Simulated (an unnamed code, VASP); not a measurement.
## Sn2PbO3 in VASP and in the unnamed code

```
CELL_PARAMETERS angstrom
3.91312 0.00000 0.00000
0.00000 3.91312 0.00000
0.00000 0.00000 14.93201
ATOMIC_POSITIONS crystal
Sn 0.00000 0.00000 0.07950
Sn 0.50000 0.50000 0.25383
Sn 0.50000 0.50000 0.58717
Sn 0.50000 0.50000 0.92050
Pb 0.00000 0.00000 0.41283
Pb 0.00000 0.00000 0.74617
O 0.00000 0.50000 0.00000
O 0.00000 0.50000 0.33333
O 0.00000 0.50000 0.66667
O 0.50000 0.00000 0.00000
O 0.50000 0.00000 0.33333
O 0.50000 0.00000 0.66667
```

Alike in both runs: task relaxation of cell and atoms; functional PBE; k mesh 4 × 4 × 2; occupations gaussian, width 0.1 eV; no spin polarisation.

|  | VASP | unnamed code |
| --- | --- | --- |
| version | VASP 6.6.1 | unnamed code |
| potentials or method | VASP PAW PBE potentials, release 64 (Sn_d, Pb_d, O) | scalar-relativistic, plane waves, PAW |
| plane-wave cutoff (eV) | 600 | 420 |
| valence electrons in the cell | 120 | 120 |

VASP gave:

```
gap on the k mesh at the Fermi level, each at its own relaxed structure (eV)  : 0.86
relaxed volume (Å³/atom)                                                      : 20.06
relaxed length of the cell vector where the two differ most in proportion (Å) : 15.679
```

**Question.** What did the unnamed code give for the same quantities?

**Answer.** gap on the k mesh at the Fermi level, each at its own relaxed structure (eV): 0.79; relaxed volume (Å³/atom): 19.79; relaxed length of the cell vector where the two differ most in proportion (Å): 15.441.

Spin-orbit coupling is off throughout.

How long it took:

|  | VASP | unnamed code |
| --- | --- | --- |
| wall time | not given | 143 s |
| run on | 2 cores (one MPI rank each) | 1 thread |
| processor | Intel Xeon Platinum 8488C (Sapphire Rapids) | Intel Xeon Platinum 8259CL (Skylake/Cascade Lake) |
| launch command | `mpirun -np 2 vasp_std > vasp.out` | `dft run input.yaml --threads 1 --pin off --max-ram 2560MiB --backend cpu --events-out ev --progress --plain --runs-dir out` |

Each run was timed once on a shared host, so it is rough. The unnamed code's time covers its whole relaxation, of 7 steps. The unnamed code was a development build. These times show the scale of the cost.
